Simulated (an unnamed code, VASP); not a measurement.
# PtSe2 in VASP and in the unnamed code

Contents of INCAR:

```
  ALGO = Normal
  DIPOL = 0.5 0.5 0.500
  EDIFF = 1E-6
  ENCUT = 520
  GGA = PS
  IDIPOL = 3
  ISIF = 2
  ISMEAR = 0
  LASPH = T
  LCHARG = F
  LDIPOL = T
  LREAL = F
  LWAVE = F
  NBANDS = 56
  NELM = 100
  PREC = Accurate
  SIGMA = 0.01
```

The input KPOINTS:

```
k-points
0
Gamma
  9 7 1
```

Contents of POSCAR:

```
PtSe2
1.0
    3.7607248976      0.0000000000      0.0000000000
    0.0000000000      4.8633103208      0.0000000000
    0.0000000000      0.0000000000     26.9419054258
Se Pt
8 4
Direct
    0.0000000000      0.2606754617      0.2783767474
    0.0000000000      0.7393245383      0.3589670210
    0.5000000000      0.2606754617      0.3992621579
    0.5000000000      0.7393245383      0.4798524316
    0.0000000000      0.2606754617      0.5201475684
    0.0000000000      0.7393245383      0.6007378421
    0.5000000000      0.2606754617      0.6410329790
    0.5000000000      0.7393245383      0.7216232526
    0.5000000000      0.0000000000      0.3186718842
    0.0000000000      0.0000000000      0.4395572947
    0.5000000000      0.0000000000      0.5604427053
    0.0000000000      0.0000000000      0.6813281158
```

Input for the unnamed code:

```yaml
crystal:
  lattice:
    - [3.7607248976, 0.0, 0.0]
    - [0.0, 4.8633103208, 0.0]
    - [0.0, 0.0, 26.9419054258]
  atoms:
    - { symbol: Se, position: [0.0, 0.2606754617, 0.2783767474] }
    - { symbol: Pt, position: [0.5, 0.0, 0.3186718842] }
    - { symbol: Se, position: [0.0, 0.7393245383, 0.358967021] }
    - { symbol: Se, position: [0.5, 0.2606754617, 0.3992621579] }
    - { symbol: Pt, position: [0.0, 0.0, 0.4395572947] }
    - { symbol: Se, position: [0.5, 0.7393245383, 0.4798524316] }
    - { symbol: Se, position: [0.0, 0.2606754617, 0.5201475684] }
    - { symbol: Pt, position: [0.5, 0.0, 0.5604427053] }
    - { symbol: Se, position: [0.0, 0.7393245383, 0.6007378421] }
    - { symbol: Se, position: [0.5, 0.2606754617, 0.641032979] }
    - { symbol: Pt, position: [0.0, 0.0, 0.6813281158] }
    - { symbol: Se, position: [0.5, 0.7393245383, 0.7216232526] }
basis:
  ecutwfc: 420
kpoints:
  mp_grid: { grid: [9, 7, 1] }
hamiltonian:
  xc: pbesol
scf:
  occupations: { method: gaussian, width: 0.01 }
  max_iter: 56
output:
  forces: true
  stress: true
  eigenvalues: true
efield:
  axis: 3
  dipole_correction: true
  ramp_width: 0.04
```

Alike in both runs: task single point; functional PBEsol; k mesh 9 × 7 × 1; occupations gaussian, width 0.01 eV; no spin polarisation.

```csv
,VASP,unnamed code
version,VASP 6.6.1,unnamed code
potentials or method,"VASP PAW PBE potentials, release 64 (Se, Pt)","scalar-relativistic, plane waves, PAW"
plane-wave cutoff (eV),520,420
valence electrons in the cell,88,200
```

```csv
,VASP,unnamed code,unnamed code less VASP
gap on the k mesh at the Fermi level (eV),none,none,-
rms of the force components (eV/Å),0.396,0.398,+0.0017
```

VASP's potentials were made for PBE, not for PBEsol. A gap of «none» marks a metal or a gap that the smearing closes. With one functional, cell and mesh, what is left measures potentials, basis and numerics. VASP's potentials hold 88 valence electrons a cell and the unnamed code's 200, so a difference there can come from the potentials and not from the codes.

Spin-orbit coupling is off throughout.

Cost of the runs:

|  | VASP | unnamed code |
| --- | --- | --- |
| wall time | not given | 103 s |
| run on | 1 core | 1 thread |
| processor | AMD EPYC 9R45 (Zen 5) | AMD EPYC 7R43 (Zen 3) |
| launch command | `mpirun -np 1 vasp_std > vasp.out` | `dft run input.yaml --threads 1 --pin off --max-ram 2560MiB --backend cpu --events-out ev --progress --plain --runs-dir out` |

Each time is that of a single run on a host shared with other jobs, which can slow it. A run may also have computed things that aren't shown. The unnamed code was a development build. These times show the scale of the cost.
